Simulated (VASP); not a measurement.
# WS2 (m.b) in VASP: single point with PBEsol+D3(BJ)

Aim: the single point of WS2 (m.b) with PBEsol+D3(BJ).

All numbers are computed with VASP 6.6.1; they aren't measurements. Logs are shortened: lines on timing, memory, paths and dates and some standing lists are left out, and cuts for length are marked.

### 1 The cell of the first run

The cell holds a slab with vacuum, 3 atoms: a = 3.120 Å, b = 3.120 Å, c = 24.460 Å, α = 90.00°, β = 90.00°, γ = 120.00°.

### 2 Single point, PBEsol+D3(BJ)

Input file INCAR:

```
SYSTEM = WS2
PREC = Accurate
ENCUT = 400
EDIFF = 1E-6
ISMEAR = 0
SIGMA = 0.04
LREAL = .FALSE.
LASPH = .TRUE.
NELM = 120
ALGO = Normal
ISIF = 2
LWAVE = .FALSE.
LCHARG = .FALSE.
LDIPOL = .TRUE.
IDIPOL = 3
DIPOL = 0.5 0.5 0.620
GGA = PS
IVDW = 12
NBANDS = 20
GGA_COMPAT = .FALSE.
NELMDL = -8
```

Input file KPOINTS:

```
Automatic mesh
0
G
  12 12 1
  0 0 0
```

Input file POSCAR:

```
WS2
1.0
    3.1203657488      0.0000000000      0.0000000000
   -1.5601828744      2.7023160076      0.0000000000
    0.0000000000      0.0000000000     24.4600000000
S W
2 1
Direct
    0.0000000000      0.0000000000      0.5560557898
    0.0000000000      0.0000000000      0.6845284707
    0.3333333333      0.6666666667      0.6201816239
```

Potentials or basis: VASP PAW PBE potentials, release 64 (S, W_sv).

Started as:

```bash
$ cat potpaw_PBE.64/S/POTCAR potpaw_PBE.64/W_sv/POTCAR > POTCAR
$ mpirun -np 1 vasp_std > vasp.out
```

OUTCAR:

```text
SYSTEM = WS2
   PREC = Accurate
   ENCUT = 400
   EDIFF = 1E-6
   ISMEAR = 0
   LREAL = .FALSE.
   LASPH = .TRUE.
   NELM = 120
   ISIF = 2
   GGA = PS
   IVDW = 12
   NELMDL = -8
 IVDW          = 12

 ion  position               nearest neighbor table
   1  0.000  0.000  0.556-   3 2.39   3 2.39   3 2.39
   2  0.000  0.000  0.685-   3 2.39   3 2.39   3 2.39
   3  0.333  0.667  0.620-   1 2.39   1 2.39   1 2.39   2 2.39   2 2.39   2 2.39

  LATTYP: Found a hexagonal cell.
 ALAT       =     3.1203657488
 C/A-ratio  =     7.8388246664

  Lattice vectors:

 A1 = (   3.1203657488,   0.0000000000,   0.0000000000)
 A2 = (  -1.5601828744,   2.7023160076,   0.0000000000)
 A3 = (   0.0000000000,   0.0000000000,  24.4600000000)

Analysis of symmetry for initial positions (statically):
=====================================================================
 Subroutine PRICEL returns:
 Original cell was already a primitive cell.

 Routine SETGRP: Setting up the symmetry group for a
 hexagonal supercell.

 Subroutine GETGRP returns: Found  6 space group operations
 (whereof  6 operations were pure point group operations)
 out of a pool of 24 trial point group operations.

The static configuration has the point symmetry C_3v.

Analysis of symmetry for dynamics (positions and initial velocities):
=====================================================================
 Subroutine PRICEL returns:
 Original cell was already a primitive cell.

 Routine SETGRP: Setting up the symmetry group for a
 hexagonal supercell.

 Subroutine GETGRP returns: Found  6 space group operations
 (whereof  6 operations were pure point group operations)
 out of a pool of 24 trial point group operations.

The dynamic configuration has the point symmetry C_3v.

 Subroutine INISYM returns: Found  6 space group operations
 (whereof  6 operations are pure point group operations),
 and found     1 'primitive' translations

----------------------------------------------------------------------------------------

                                     Primitive cell

  volume of cell :     206.2520

  direct lattice vectors                    reciprocal lattice vectors
     3.120365749  0.000000000  0.000000000     0.320475252  0.185026473  0.000000000
    -1.560182874  2.702316008  0.000000000     0.000000000  0.370052946  0.000000000
     0.000000000  0.000000000 24.460000000     0.000000000  0.000000000  0.040883074

  length of vectors
     3.120365749  3.120365749 24.460000000     0.370052946  0.370052946  0.040883074

  position of ions in fractional coordinates (direct lattice)
     0.000000000  0.000000000  0.556055790
     0.000000000  0.000000000  0.684528471
     0.333333333  0.666666667  0.620181624

  ion indices of the primitive-cell ions
   primitive index   ion index
                 1           1
                 2           2
                 3           3

----------------------------------------------------------------------------------------

 KPOINTS: Automatic mesh

Automatic generation of k-mesh.
 Grid dimensions read from file:
 generate k-points for:   12   12    1

 Generating k-lattice:

  Cartesian coordinates                     Fractional coordinates (reciprocal lattice)
     0.026706271  0.015418873  0.000000000     0.083333333  0.000000000  0.000000000
     0.000000000  0.030837746  0.000000000     0.000000000  0.083333333  0.000000000
     0.000000000  0.000000000  0.040883074     0.000000000  0.000000000  1.000000000

  Length of vectors
     0.030837746  0.030837746  0.040883074

  Shift w.r.t. Gamma in fractional coordinates (k-lattice)
     0.000000000  0.000000000  0.000000000

 Subroutine IBZKPT returns following result:
 ===========================================

 Found     19 irreducible k-points:

 Following reciprocal coordinates:
            Coordinates               Weight
  0.000000  0.000000  0.000000      1.000000
  0.083333  0.000000  0.000000      6.000000
  0.166667  0.000000  0.000000      6.000000
  0.250000  0.000000  0.000000      6.000000
  0.333333  0.000000  0.000000      6.000000
  0.416667  0.000000  0.000000      6.000000
[... 11 lines left out ...]
  0.333333  0.250000  0.000000     12.000000
  0.333333  0.333333  0.000000      2.000000
   k-points           NKPTS =     19   k-points in BZ     NKDIM =     19   number of bands    NBANDS=     20
   number of dos      NEDOS =    301   number of ions     NIONS =      3
   total plane-waves  NPLWV =  64000
   dimension x,y,z NGX =    20 NGY =   20 NGZ =  160
   dimension x,y,z NGXF=    40 NGYF=   40 NGZF=  320
   ions per type =               2   1
   NGX,Y,Z   is equivalent  to a cutoff of  10.66, 10.66, 10.87 a.u.
   NGXF,Y,Z  is equivalent  to a cutoff of  21.31, 21.31, 21.75 a.u.
 SYSTEM =  WS2
   PREC   = accura    normal or accurate (medium, high low for compatibility)
   ISTART =      0    job   : 0-new  1-cont  2-samecut
   ICHARG =      2    charge: 1-file 2-atom 10-const
   ISPIN  =      1    spin polarized calculation?
   LNONCOLLINEAR =      F non collinear calculations
   LSORBIT =      F    spin-orbit coupling
   LASPH  =      T    aspherical Exc in radial PAW
   ENCUT  =  400.0 eV  29.40 Ry    5.42 a.u.   5.09  5.09 39.89*2*pi/ulx,y,z
   NELM   =    120;   NELMIN=  2; NELMDL= -8     # of ELM steps
   EDIFF  = 0.1E-05   stopping-criterion for ELM
   LREAL  =      F    real-space projection
   EDIFFG = 0.1E-04   stopping-criterion for IOM
   NSW    =      0    number of steps for IOM
   IBRION =     -1    ionic relax: 0-MD 1-quasi-New 2-CG
   NFREE  =      0    steps in history (QN), initial steepest desc. (CG)
   ISIF   =      2    stress and relaxation
   ISYM   =      2    0-nonsym 1-usesym 2-fastsym
   POTIM  = 0.5000    time-step for ionic-motion
   TEBEG  =    0.0;   TEEND  =   0.0 temperature during run
   PSTRESS=    0.0 pullay stress
   NELECT =      26.0000    total number of electrons
   NUPDOWN=      -1.0000    fix difference up-down
   EMIN   =  10.00;   EMAX   =-10.00  energy-range for DOS
   EFERMI =   0.00;   METHOD = LEGACY
   ISMEAR =     0;   SIGMA  =   0.04  broadening in eV -4-tet -1-fermi 0-gaus
   EFERMI_NEDOS =   21; number of points for ismear=-14 and -15
   IALGO  =     38    algorithm
   IMIX   =      4    mixing-type and parameters
     AMIX     =   0.40;   BMIX     =  1.00
     AMIX_MAG =   1.60;   BMIX_MAG =  1.00
  volume/ion in A,a.u.               =      68.75       463.95
  Fermi-wavevector in a.u.,A,eV,Ry     =   0.820855  1.551192  9.167651  0.673803
  Thomas-Fermi vector in A             =   1.931911
   LORBIT       =      0    0 simple, 1 ext, 2 COOP (PROOUT), +10 PAW based schemes
   GGA     = PS    functional components
   LHFCALC =     F    Hartree Fock is set to
   AEXX    =    0.0000 exact exchange contribution
   IVDW    =    12    specifies the selected vdW correction
   LEPSILON=     F    determine dielectric tensor
   LRPA    =     F    only Hartree local field effects (RPA)
 non-spin polarized calculation
 Gauss-broadening in eV      SIGMA  =   0.04
  energy-cutoff  :      400.00
  volume of cell :      206.25
 maximum number of plane-waves:      3771
   NGX = 11   NGY = 11   NGZ = 79

 dipolmoment           0.000000      0.000000      0.000007 electrons x Angstroem

 number of electron      25.9999998 magnetization

 dipolmoment           0.000000      0.000000     -0.000151 electrons x Angstroem

 Free energy of the ion-electron system (eV)
  ---------------------------------------------------
  ext. energy  EPLUGINS =         0.00000000
  ---------------------------------------------------
  free energy    TOTEN  =       -25.23961410 eV

  energy without entropy =      -25.23961410  energy(sigma->0) =      -25.23961410

 E-fermi :  -2.2802     XC(G=0):  -3.2354

 val. band max:       -2.4745964035   @ k =   0.3333   0.3333   0.0000
 cond. band min:      -0.4801145055   @ k =   0.1667   0.1667   0.0000
 fundamental gap:      1.9944818980
 Fermi energy:        -2.2801504072

 k-point     1 :       0.0000    0.0000    0.0000
  band No.  band energies     occupation
      1     -76.3449      2.00000
      2     -40.6462      2.00000
      3     -40.4209      2.00000
      4     -40.4209      2.00000
      5     -17.4644      2.00000
      6     -15.7615      2.00000
[... 12 lines left out ...]
     19       2.9142      0.00000
     20       3.2140      0.00000

 k-point     2 :       0.0833    0.0000    0.0000
  band No.  band energies     occupation
      1     -76.3433      2.00000
      2     -40.6410      2.00000
      3     -40.4494      2.00000
      4     -40.4275      2.00000
      5     -17.3393      2.00000
      6     -15.7147      2.00000
[... 12 lines left out ...]
     19       3.0582      0.00000
     20       3.4854      0.00000

 k-point     3 :       0.1667    0.0000    0.0000
  band No.  band energies     occupation
      1     -76.3392      2.00000
      2     -40.6268      2.00000
      3     -40.5268      2.00000
      4     -40.4454      2.00000
      5     -16.9824      2.00000
      6     -15.5817      2.00000
[... 12 lines left out ...]
     19       3.4769      0.00000
     20       3.9555      0.00000

 k-point     4 :       0.2500    0.0000    0.0000
  band No.  band energies     occupation
      1     -76.3336      2.00000
      2     -40.6308      2.00000
      3     -40.6073      2.00000
      4     -40.4698      2.00000
      5     -16.4497      2.00000
      6     -15.3852      2.00000
[... 12 lines left out ...]
     19       4.1214      0.00000
     20       4.6157      0.00000

 k-point     5 :       0.3333    0.0000    0.0000
  band No.  band energies     occupation
      1     -76.3280      2.00000
      2     -40.7331      2.00000
      3     -40.5878      2.00000
      4     -40.4940      2.00000
      5     -15.8409      2.00000
      6     -15.1676      2.00000
[... 12 lines left out ...]
     19       4.7751      0.00000
     20       5.0029      0.00000

 k-point     6 :       0.4167    0.0000    0.0000
  band No.  band energies     occupation
      1     -76.3239      2.00000
      2     -40.8069      2.00000
      3     -40.5734      2.00000
      4     -40.5117      2.00000
      5     -15.3189      2.00000
      6     -14.9910      2.00000
[... 12 lines left out ...]
     19       5.0324      0.00000
     20       5.2678      0.00000

 k-point     7 :       0.5000    0.0000    0.0000
  band No.  band energies     occupation
      1     -76.3223      2.00000
      2     -40.8337      2.00000
      3     -40.5682      2.00000
      4     -40.5181      2.00000
      5     -15.1034      2.00000
      6     -14.9218      2.00000
[... 12 lines left out ...]
     19       5.1553      0.00000
     20       5.4976      0.00000
[... 162 lines left out ...]
 k-point    15 :       0.3333    0.1667    0.0000
  band No.  band energies     occupation
      1     -76.3224      2.00000
      2     -40.7823      2.00000
      3     -40.5719      2.00000
      4     -40.5682      2.00000
      5     -15.1312      2.00000
      6     -14.8985      2.00000
[... 12 lines left out ...]
     19       5.8793      0.00000
     20       6.0706      0.00000

 k-point    16 :       0.4167    0.1667    0.0000
  band No.  band energies     occupation
      1     -76.3210      2.00000
      2     -40.8001      2.00000
      3     -40.5832      2.00000
      4     -40.5637      2.00000
      5     -14.9410      2.00000
      6     -14.8308      2.00000
[... 12 lines left out ...]
     19       6.2826      0.00000
     20       6.8374      0.00000

 k-point    17 :       0.2500    0.2500    0.0000
  band No.  band energies     occupation
      1     -76.3223      2.00000
      2     -40.7578      2.00000
      3     -40.5972      2.00000
      4     -40.5682      2.00000
      5     -15.1403      2.00000
      6     -14.8907      2.00000
[... 12 lines left out ...]
     19       5.6780      0.00000
     20       6.1044      0.00000

 k-point    18 :       0.3333    0.2500    0.0000
  band No.  band energies     occupation
      1     -76.3203      2.00000
      2     -40.7626      2.00000
      3     -40.6388      2.00000
      4     -40.5611      2.00000
      5     -14.8471      2.00000
      6     -14.7745      2.00000
[... 12 lines left out ...]
     19       5.4133      0.00000
     20       6.7377      0.00000

 k-point    19 :       0.3333    0.3333    0.0000
  band No.  band energies     occupation
      1     -76.3195      2.00000
      2     -40.7295      2.00000
      3     -40.6893      2.00000
      4     -40.5584      2.00000
      5     -14.7424      2.00000
      6     -14.7224      2.00000
[... 12 lines left out ...]
     19       4.8037      0.00000
     20       6.9129      0.00000

------------------------ aborting loop because EDIFF is reached ----------------------------------------

 vacuum level on the upper side and lower side of the slab       (xc-potential included)        -0.010        -0.007

 Edisp (eV)   -0.75864

 E8    (eV) :    -0.5113

  FORCE on cell =-STRESS in cart. coord.  units (eV):
  Direction    XX          YY          ZZ          XY          YZ          ZX
  --------------------------------------------------------------------------------------
  -------------------------------------------------------------------------------------
  Total       0.20707     0.20707     0.20384    -0.00000     0.00000    -0.00000
  in kB       1.60854     1.60854     1.58344    -0.00000     0.00000    -0.00000
  external pressure =        1.60 kB  Pullay stress =        0.00 kB

 VOLUME and BASIS-vectors are now :
 -----------------------------------------------------------------------------
  energy-cutoff  :      400.00
  volume of cell :      206.25
      direct lattice vectors                 reciprocal lattice vectors
     3.120365749  0.000000000  0.000000000     0.320475252  0.185026473  0.000000000
    -1.560182874  2.702316008  0.000000000     0.000000000  0.370052946  0.000000000
     0.000000000  0.000000000 24.460000000     0.000000000  0.000000000  0.040883074

 POSITION                                       TOTAL-FORCE (eV/Angst)
 -----------------------------------------------------------------------------------
      0.00000      0.00000     13.60112         0.000000      0.000000     -0.120919
      0.00000      0.00000     16.74357        -0.000000     -0.000000      0.027547
     -0.00000      1.80154     15.16964         0.000000     -0.000000      0.093372
 -----------------------------------------------------------------------------------
    total drift:                                0.000001     -0.000000     -0.000009

  FREE ENERGIE OF THE ION-ELECTRON SYSTEM (eV)
  ---------------------------------------------------
  free  energy   TOTEN  =       -25.9982509340 eV

  energy  without entropy=      -25.9982509340  energy(sigma->0) =      -25.99825093

 vacuum level on the upper side and lower side of the slab         3.194         3.197
```

Run time: 47 s. Hardware: 1 thread of AMD EPYC 9R45 (Zen 5), shared host; peak memory 0.22 GiB.

What came out:

| Quantity | Value |
| --- | --- |
| Free energy | -25.9983 eV |
| Largest force | 0.121 eV/Å |
| Band gap on the k mesh | 1.99 eV, indirect (least direct gap 2.05 eV) |
| Dispersion energy per atom | -0.253 eV |

Forces on the atoms (eV/Å):
```
S    0.000  0.000 -0.121
S    0.000  0.000  0.028
W    0.000  0.000  0.093
```

Caveat: the PAW data sets were made with another functional, which shifts forces and pressure a little; spin-orbit coupling is left out, which moves the levels of the heavy elements.
